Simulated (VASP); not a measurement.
The system is InAs.

```
In As
1.0
     0.00000    2.95639    2.95639
     2.95639    0.00000    2.95639
     2.95639    2.95639    0.00000
In As
1 1
Direct
  0.00000 0.00000 0.00000
  0.75000 0.75000 0.75000
```

Program: VASP 6.6.1. Alike in all runs: task single point; potentials or basis VASP PAW PBE potentials, release 64 (In_d, As); no spin polarisation; cell as given; k mesh 8 × 8 × 8; cutoff (eV) 520; smearing fermi-dirac 0.05 eV.

Task: Order these runs on this cell by their pressure, lowest first.
A. level PBEsol+D3(BJ)
B. level PBEsol
C. level PBE

Result: A (4.0 GPa), B (6.1 GPa), C (9.2 GPa).

Caveats: the PAW data sets were made with another functional, which shifts forces and pressure a little (some runs); pairwise dispersion overbinds metals, which lowers pressure and volume (some runs).

Cost: 3 timed runs behind this (inputs of 2 atoms) needed 14 to 43 s of wall time each, on one MPI rank of various AMD EPYC and Intel Xeon processors. The hosts were shared with other jobs.
